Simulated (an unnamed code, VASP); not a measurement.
# Two plane-wave programs on BeH2

```
Be H
1.0
     3.58152    0.00000    0.00000
     0.00000    3.58152    0.00000
     0.00000    0.00000    3.06943
Be H
2 4
Direct
  0.50000 0.00000 0.97157
  0.00000 0.50000 0.97157
  0.73621 0.73621 0.71469
  0.26379 0.26379 0.71469
  0.26379 0.73621 0.71469
  0.73621 0.26379 0.71469
```

Alike in both runs: functional PBE; k mesh 3 × 3 × 3; occupations gaussian, width 0.15 eV; no spin polarisation.

The unnamed code relaxed the structure, and its values are those at the end. VASP's run is a single point on that final structure, the one shown.

|  | VASP | unnamed code |
| --- | --- | --- |
| version | VASP 6.6.1 | unnamed code |
| potentials or method | VASP PAW PBE potentials, release 64 (Be, H), cutoff 600 eV | scalar-relativistic, plane waves, PAW |
| valence electrons in the cell | 8 | 8 |

The unnamed code gave:

- gap on the k mesh at the Fermi level (eV): none
- pressure (GPa): -0.1
- rms of the force components (eV/Å): 0.004

What did VASP give for the same quantities?

gap on the k mesh at the Fermi level (eV): none; pressure (GPa): 0.0; rms of the force components (eV/Å): 0.004.

A gap of «none» marks a metal or a gap that the smearing closes. The functional is the same, so the differences come from potentials, cutoffs and numerics.

The k mesh is coarse, so the values compare programs but aren't converged.

How long it took:

- unnamed code: 2.4 s of wall time on 1 thread of an Intel Xeon 6975P-C (Granite Rapids), started by `dft run input.yaml --threads 1 --pin off --max-ram 2560MiB --backend cpu --events-out ev --progress --plain --runs-dir out`.

Each run was timed once on a host shared with other jobs, which can slow it. The unnamed code's time covers its whole relaxation, of 7 steps. The unnamed code was a development build. These times show the scale of the cost.
